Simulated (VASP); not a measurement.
The system is CaBrCl, a slab with vacuum.

```
Ca Cl Br
1.0
     3.99270    0.00000    0.00000
    -1.99635    3.45778    0.00000
     0.00000    0.00000   30.92385
Ca Cl Br
1 1 1
Direct
  0.33333 0.66667 0.29344
  0.66667 0.33333 0.34418
  0.66667 0.33333 0.23549
```

Base run:

* Program: VASP 6.6.1
* Functional: r2SCAN
* Potentials or basis: VASP PAW PBE potentials, release 64 (Ca_sv, Cl, Br)
* Cutoff: 440 eV
* k mesh: 12 × 12 × 1
* Occupations: gaussian, width 0.01 eV
* Spin: no spin polarisation

Its results: band gap on the k mesh 4.71 eV (least direct gap 4.90 eV); largest force 0.026 eV/Å.

**Question.** The run is repeated on the same cell with these changes: functional from r2SCAN to PBE; cutoff from 440 eV to 400 eV; further incar settings from ALGO = Normal; EDIFF = 1e-06; NBANDS = 19 to ALGO = Normal; EDIFF = 1e-06; NBANDS = 19; NELMDL = -8. What comes out?

**Answer.** Band gap on the k mesh 4.27 eV (least direct gap 4.45 eV); largest force 0.096 eV/Å.

Caveats: the PAW data sets were made with another functional, which shifts forces and pressure a little (at least some runs).

A k mesh can miss the band edges.

Wall time of the runs with 3 atoms in the input: PBE single point, 3.4 min; r2SCAN single point, 17 min. They ran on one MPI rank of AMD EPYC 7R43 (Zen 3). Launch command: `mpirun -np 1 vasp_std > vasp.out`. Each time covers all that its run computed. The hosts were shared with other jobs, which can slow a run.
